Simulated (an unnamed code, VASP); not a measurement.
PbS: VASP beside the unnamed code

The input POSCAR:

```
PbS
1.0
    0.0000000000      3.0239167281      3.0239167281
    3.0239167281      0.0000000000      3.0239167281
    3.0239167281      3.0239167281      0.0000000000
Pb S
1 1
Direct
    0.0000000000      0.0000000000      0.0000000000
    0.5000000000      0.5000000000      0.5000000000
```

Contents of INCAR.step1:

```
SYSTEM = PbS
PREC = Accurate
ENCUT = 520
EDIFF = 1E-5
ISMEAR = -1
SIGMA = 0.05
LREAL = .False.
LASPH = .True.
NELM = 60
ALGO = Normal
ISIF = 2
LWAVE = .True.
LCHARG = .False.
NBANDS = 17
GGA = PE
```

The input INCAR.step2:

```
SYSTEM = PbS
PREC = Accurate
ENCUT = 520
EDIFF = 1E-7
ISMEAR = -1
SIGMA = 0.05
LREAL = .False.
LASPH = .True.
NELM = 60
ALGO = Normal
ISIF = 2
LWAVE = .False.
LCHARG = .False.
GGA = B3
LHFCALC = .True.
AEXX = 0.2
AGGAX = 0.72
AGGAC = 0.81
ALDAC = 0.19
PRECFOCK = Normal
NBANDS = 17
ISTART = 1
```

File KPOINTS:

```
regular mesh
0
Gamma
  4 4 4
  0 0 0
```

File input.yaml:

```yaml
crystal:
  lattice:
    - [0.0, 3.0239167281, 3.0239167281]
    - [3.0239167281, 0.0, 3.0239167281]
    - [3.0239167281, 3.0239167281, 0.0]
  atoms:
    - { symbol: Pb, position: [0.0, 0.0, 0.0] }
    - { symbol: S, position: [0.5, 0.5, 0.5] }
hamiltonian:
  xc: b3lyp
  pseudopotentials: { kind: paw }
kpoints:
  mp_grid: { grid: [4, 4, 4] }
scf:
  occupations: { method: fermi_dirac, width: 0.05 }
output:
  forces: true
  stress: true
  eigenvalues: true
```

Alike in both runs: task single point; functional B3LYP; k mesh 4 × 4 × 4; occupations fermi-dirac, width 0.05 eV; no spin polarisation.

```csv
,VASP,unnamed code
version,VASP 6.6.1,unnamed code
potentials or method,"VASP PAW PBE potentials, release 64 (Pb_d, S)",unnamed-code PAW
plane-wave cutoff (eV),520,420
valence electrons in the cell,20,20
```

```tsv
	VASP	unnamed code	unnamed code less VASP
gap on the k mesh at the Fermi level (eV)	1.58	1.55	-0.032
least direct gap on the mesh (eV)	1.58	1.55	-0.032
pressure (GPa)	0.8	0.9	+0.08
```

VASP's potentials were made for PBE, not for B3LYP. With one functional, cell and mesh, what is left measures potentials, basis and numerics.

The k mesh is coarse, so the values compare programs but aren't converged. Spin-orbit coupling is off throughout.

Run times:

|  | VASP | unnamed code |
| --- | --- | --- |
| wall time | not given | 9 s |
| run on | 1 core | 2 threads |
| processor | Intel Xeon Platinum 8375C (Ice Lake) | Arm Neoverse V1 |
| launch command | `mpirun -np 1 vasp_std > vasp.out` | `dft run input.yaml --threads 2 --pin off --max-ram 5632MiB --backend cpu --events-out ev --progress --plain --runs-dir out` |

Each run was timed once on a shared host, so it is rough. A time includes anything else that the run computed. The unnamed code was a development build.
